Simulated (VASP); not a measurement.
Runs of VASP 6.6.1 on LiNbO3. The structure is that of space group R3c (No. 161), or close to it. The cells are those of the table. 

```csv
cell,gap on the mesh (eV),largest force (eV/Å)
"a = 5.666 Å, angles 55.8°, 10 atoms",3.28,0.76
"a = 5.694 Å, angles 55.8°, 10 atoms",3.21,0.92
"a = 5.765 Å, angles 54.4°, 10 atoms",3.21,0.86
"a = 5.801 Å, angles 53.7°, 10 atoms",(a),0.83
"a = 5.558 Å, angles 54.4°, 10 atoms",3.71,0.57
```

Alike in all rows: task single point; level PBE; potentials or basis VASP PAW PBE potentials, release 64 (Li_sv, Nb_sv, O); no spin polarisation; k mesh 6 × 6 × 6; cutoff (eV) 520; smearing gaussian 0.05 eV.

Question: Fill in the values left out.

Answer: (a) 3.20.

A k mesh can miss the band edges, and the runs leave out spin-orbit coupling on Nb.

Run times: 5 timed runs behind this (PBE single point) took 1.9 to 3.3 min of wall time each (median 2.4 min), on one MPI rank of AMD EPYC 9R45 (Zen 5) or Intel Xeon 6975P-C (Granite Rapids). Shared hosts.
